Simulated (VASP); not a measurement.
Input of a VASP 6.6.1 run:

The input INCAR:

```
ALGO = Normal
DIPOL = 0.5 0.5 0.604
EDIFF = 1E-6
ENCUT = 420
GGA = PE
GGA_COMPAT = F
IDIPOL = 3
ISIF = 2
ISMEAR = 0
IVDW = 12
LASPH = T
LCHARG = F
LDIPOL = T
LREAL = F
LWAVE = F
NBANDS = 11
NELM = 120
NELMDL = -8
PREC = Accurate
SIGMA = 0.04
```

Contents of KPOINTS:

```
k-points
0
Gamma
  12 12 1
```

The input POSCAR:

```
BP
1.0
    3.0912745583      0.0000000000      0.0000000000
   -1.5456372792      2.6771222976      0.0000000000
    0.0000000000      0.0000000000     18.2000000000
B P
1 1
Direct
    0.0000000000      0.0000000000      0.6039788286
    0.6666666667      0.3333333333      0.6036477851
```

Potentials or basis: VASP PAW PBE potentials, release 64 (B, P).

Run with:

```console
$ cat potpaw_PBE.64/B/POTCAR potpaw_PBE.64/P/POTCAR > POTCAR
$ mpirun -np 1 vasp_std > vasp.out
```

(1) What does it give for the band gap on the k mesh?

(2) Predict the largest force.

(3) Estimate the dispersion energy per atom.

Answers

(1) 0.77 eV, direct.

(2) 0.010 eV/Å.

(3) -0.139 eV.

Cost: the PBE+D3(BJ) single point behind this (2 atoms in its input) took 55 s of wall time on one MPI rank of Intel Xeon 8259CL. The host was shared with other jobs.
